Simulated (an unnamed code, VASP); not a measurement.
## GaMo in VASP and in the unnamed code

The input INCAR:

```
PREC = Accurate ; ENCUT = 600
EDIFF = 1E-6 ; ISMEAR = 0
SIGMA = 0.2 ; LREAL = False
LASPH = True ; NELM = 100
ALGO = Normal ; ISIF = 3
LWAVE = False ; LCHARG = False
GGA = PE ; IBRION = 2
NSW = 36 ; EDIFFG = -0.08
```

The input KPOINTS:

```
regular mesh
0
Gamma
  5 5 5
```

File POSCAR:

```
GaMo
1.0
    0.0000000000      3.3834976700      3.3834976700
    3.3834976700      0.0000000000      3.3834976700
    3.3834976700      3.3834976700      0.0000000000
Ga Mo
2 2
Direct
    0.0000000000      0.0000000000      0.0000000000
    0.2500000000      0.2500000000      0.2500000000
    0.7500000000      0.7500000000      0.7500000000
    0.5000000000      0.5000000000      0.5000000000
```

Input for the unnamed code:

```yaml
crystal:
  lattice:
    - [0.0, 3.38349767, 3.38349767]
    - [3.38349767, 0.0, 3.38349767]
    - [3.38349767, 3.38349767, 0.0]
  atoms:
    - { symbol: Ga, position: [0.0, 0.0, 0.0] }
    - { symbol: Ga, position: [0.25, 0.25, 0.25] }
    - { symbol: Mo, position: [0.75, 0.75, 0.75] }
    - { symbol: Mo, position: [0.5, 0.5, 0.5] }
basis:
  ecutwfc: 420
kpoints:
  mp_grid: { grid: [5, 5, 5] }
hamiltonian:
  xc: pbe
scf:
  occupations: { method: gaussian, width: 0.2 }
  lower_state_search: "off"
output:
  forces: true
  stress: true
  eigenvalues: true
relax:
  adjacent_minimum: "off"
  f_tol: 0.08
  max_steps: 16
  cell: { stress_tol: 0.8 }
```

Alike in both runs: task relaxation of cell and atoms; functional PBE; k mesh 5 × 5 × 5; occupations gaussian, width 0.2 eV; no spin polarisation.

|  | VASP | unnamed code |
| --- | --- | --- |
| version | VASP 6.6.1 | unnamed code |
| potentials or method | VASP PAW PBE potentials, release 64 (Ga_d, Mo_sv) | scalar-relativistic, plane waves, PAW |
| plane-wave cutoff (eV) | 600 | 420 |
| valence electrons in the cell | 54 | 54 |

|  | VASP | unnamed code | unnamed code less VASP |
| --- | --- | --- | --- |
| gap on the k mesh at the Fermi level, each at its own relaxed structure (eV) | 0.14 | 0.16 | +0.026 |
| relaxed volume (Å³/atom) | 15.44 | 15.37 | -0.068 |
| relaxed length of the cell vector where the two differ most in proportion (Å) | 4.437 | 4.430 | -0.0065 |

Noted on VASP's run: the volume moved by over 15 %.

Cost of the runs:

- unnamed code: 19 s of wall time on 1 thread of an Arm Neoverse N1, started by `dft run input.yaml --threads 1 --pin off --max-ram 2560MiB --backend cpu --events-out ev --progress --plain --runs-dir out`.

Each run was timed once on a host shared with other jobs, which can slow it. The unnamed code's time covers its whole relaxation, of 6 steps. The unnamed code was a development build.
